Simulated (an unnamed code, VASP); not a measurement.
## Two plane-wave programs on WSe2

Contents of INCAR:

```
SYSTEM = WSe2
PREC = Accurate ; ENCUT = 520
EDIFF = 1E-6 ; ISMEAR = -1
SIGMA = 0.02 ; LREAL = .FALSE.
LASPH = .TRUE. ; NELM = 80
ALGO = Normal ; ISIF = 2
LWAVE = .FALSE. ; LCHARG = .TRUE.
LDIPOL = .TRUE. ; IDIPOL = 3
DIPOL = 0.5 0.5 0.288 ; GGA = PE
LELF = .TRUE. ; LVHAR = .TRUE.
LVACPOTAV = .TRUE. ; NBANDS = 20
```

The input KPOINTS:

```
regular mesh
0
G
  12 12 1
  0 0 0
```

POSCAR

```
WSe2
1.0
    3.1818453744      0.0000000000      0.0000000000
   -1.5909226872      2.7555589252      0.0000000000
    0.0000000000      0.0000000000     31.2377754424
W Se
1 2
Direct
    0.3333333333      0.6666666667      0.2881127056
    0.6666666667      0.3333333333      0.3428638822
    0.6666666667      0.3333333333      0.2333615290
```

Input for the unnamed code:

```yaml
crystal:
  lattice:
    - [3.1818453744, 0.0, 0.0]
    - [-1.5909226872, 2.7555589252, 0.0]
    - [0.0, 0.0, 31.2377754424]
  atoms:
    - { symbol: W, position: [0.3333333333, 0.6666666667, 0.2881127056] }
    - { symbol: Se, position: [0.6666666667, 0.3333333333, 0.3428638822] }
    - { symbol: Se, position: [0.6666666667, 0.3333333333, 0.233361529] }
  periodic: [true, true, false]
kpoints:
  mp_grid: { grid: [12, 12, 1] }
  band_path:
    path:
      - [0.0, 0.0, 0.0]
      - [0.5, 0.0, 0.0]
      - [0.3333333333, 0.3333333333, 0.0]
      - [0.174479, 0.174479, 0.0]
    npoints: 1
hamiltonian:
  xc: pbe
scf:
  occupations: { method: fermi_dirac, width: 0.02 }
  n_extra_bands: 4
output:
  forces: true
  stress: true
  eigenvalues: true
```

Change from the starting cell: hydrostatic strain -4.0%.

Alike in both runs: task single point; functional PBE; k mesh 12 × 12 × 1; occupations fermi-dirac, width 0.02 eV; no spin polarisation.

```csv
,VASP,unnamed code
version,VASP 6.6.1,unnamed code
potentials or method,"VASP PAW PBE potentials, release 64 (W_sv, Se)","plane waves, PAW"
plane-wave cutoff (eV),520,420
valence electrons in the cell,26,46
```

```csv
,VASP,unnamed code,unnamed code less VASP
gap on the k mesh at the Fermi level (eV),1.53,1.52,-0.001
rms of the force components (eV/Å),0.207,0.181,-0.0258
```

Atom by atom the forces differ by 0.026 eV/Å (rms over components). With one functional, cell and mesh, what is left measures potentials, basis and numerics. VASP's potentials hold 26 valence electrons a cell and the unnamed code's 46, so a difference there can come from the potentials and not from the codes.

Spin-orbit coupling is off throughout.

Cost of the runs:

- unnamed code: 5.7 s of wall time on 2 threads of an AMD EPYC 7R13 (Zen 3), started by `dft run input.yaml --threads 2 --pin off --max-ram 18432MiB --backend cpu --events-out ev --progress --plain --runs-dir out`.

Each time is that of a single run on a host shared with other jobs, which can slow it. A run may also have computed things that aren't shown. The unnamed code was a development build.
